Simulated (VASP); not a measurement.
Crystal: TaBiO.

```xyz
3
Lattice="0.0000 2.4354 7.1700 1.6837 0.0000 7.1700 1.6837 2.4354 0.0000" Properties=species:S:1:pos:R:3 pbc="T T T"
Ta    1.6837    2.4354    4.7170
Bi    1.6837    2.4354    9.5735
O     1.6837    2.4354    0.0493
```

The cell was built from a structure type or drawn by symmetry, and may not be a known phase.

| Property | Result |
| --- | --- |
| Program | VASP 6.6.1 |
| Task | relaxation of cell and atoms |
| Functional | PBE |
| Potentials or basis | VASP PAW PBE potentials, release 64 (Ta_pv, Bi_d, O) |
| Cutoff | 600 eV |
| k mesh | 5 × 5 × 5 |
| Occupations | gaussian, width 0.15 eV |
| Spin | no spin polarisation |

At the start: pressure 1.5 GPa; volume 19.60 Å³/atom.

Q: How do energy, volume and symmetry change on relaxing?

A: Over 23 steps the energy falls by 1728.2 meV/atom and the volume is 22.36 Å³/atom (+14.1 %); space group Fmm2 (No. 42, to 0.1 Å) before and after.

Step by step:
```tsv
step	energy change (eV)	largest force (eV/Å)	pressure (GPa)	volume (Å³)
1	0.0000	4.3768	1.46	58.80
2	-2.1488	4.0596	-11.69	59.86
3	-2.9229	3.2114	-13.73	59.99
4	-3.7638	2.9153	6.71	51.30
5	-3.7649	2.9435	6.08	51.46
6	-4.2506	1.9639	9.95	51.53
7	-4.2801	1.8340	11.95	51.54
8	-4.5798	1.2924	-5.16	58.51
9	-4.5845	1.3175	-3.54	57.58
10	-4.7642	0.9564	-0.73	57.76
11	-4.8833	1.3995	4.25	57.92
12	-4.8893	1.5879	6.61	57.96
13	-4.9597	1.3370	5.54	59.10
14	-5.0776	0.7006	3.41	62.53
15	-5.0807	0.9523	2.99	63.68
16	-5.1264	0.5863	0.71	65.11
17	-5.1452	0.5774	-3.53	68.33
18	-5.1509	0.4790	-2.28	67.29
19	-5.1794	0.0555	-0.82	67.27
20	-5.1820	0.2107	-0.25	67.25
21	-5.1821	0.2404	-0.13	67.25
22	-5.1837	0.1543	-0.04	67.18
23	-5.1847	0.0125	0.09	67.07
```

Final structure:
```
CELL_PARAMETERS angstrom
0.00000 2.81373 7.30422
1.63176 0.00000 7.30422
1.63176 2.81373 0.00000
ATOMIC_POSITIONS crystal
Ta 0.36569 0.36569 0.63431
Bi 0.69257 0.69257 0.30743
O 0.94174 0.94174 0.05826
```

Caveat: the k points lie up to 0.45 Å⁻¹ apart in the final cell, too coarse for converged energies and pressures of a metal.

Cost: the PBE cell relaxation behind this (3 atoms in its input) needed 28 min on one MPI rank of Intel Xeon 8259CL. Command: `mpirun -np 1 vasp_std > vasp.out`. The host was shared with other jobs, which can slow a run.
